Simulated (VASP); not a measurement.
Input of a VASP 6.6.1 run:

File INCAR:

```
PREC = Accurate
ENCUT = 500
EDIFF = 1E-6
ISMEAR = 0
SIGMA = 0.15
LREAL = F
LASPH = T
NELM = 120
ALGO = Normal
ISIF = 2
LWAVE = F
LCHARG = T
GGA = PE
LELF = T
LVHAR = T
NBANDS = 38
GGA_COMPAT = F
```

Contents of KPOINTS:

```
regular mesh
0
Gamma
  2 2 2
```

The input POSCAR:

```
Na4AgS3
1.0
    0.0000000000      5.8965099211      5.8965099211
    5.8965099211      0.0000000000      5.8965099211
    5.8965099211      5.8965099211      0.0000000000
Na Ag S
4 1 3
Direct
    0.6247962777      0.6247962777      0.6247962777
    0.6247962777      0.6247962777      0.1256111669
    0.6247962777      0.1256111669      0.6247962777
    0.1256111669      0.6247962777      0.6247962777
    0.0000000000      0.0000000000      0.0000000000
    0.2500000000      0.2500000000      0.2500000000
    0.5000000000      0.5000000000      0.5000000000
    0.7500000000      0.7500000000      0.7500000000
```

Potentials or basis: VASP PAW PBE potentials, release 64 (Na_pv, Ag, S).

Command:

```sh
$ cat potpaw_PBE.64/Na_pv/POTCAR potpaw_PBE.64/Ag/POTCAR potpaw_PBE.64/S/POTCAR > POTCAR
$ mpirun -np 1 vasp_std > vasp.out
```

Question: What does it give for the band gap on the k mesh?

Answer: Zero (an odd number of electrons rules out a gap without spin polarisation).

Question: Estimate the pressure.

Answer: 0.0 GPa.

Forces in eV/Å, atoms in the order of the input:
```
Na  -0.005 -0.005 -0.005
Na   0.005  0.005 -0.005
Na   0.005 -0.005  0.005
Na  -0.005  0.005  0.005
Ag   0.000  0.000  0.000
S    0.000  0.000  0.000
S    0.000  0.000  0.000
S    0.000  0.000  0.000
```

Caveat: the k points lie up to 0.46 Å⁻¹ apart, too coarse for converged energies and pressures of a metal.

Timing: the PBE single point behind this (8 atoms in its input) took 94 s of wall time on one MPI rank of Intel Xeon 8481C. The host was shared, so the time is rough.
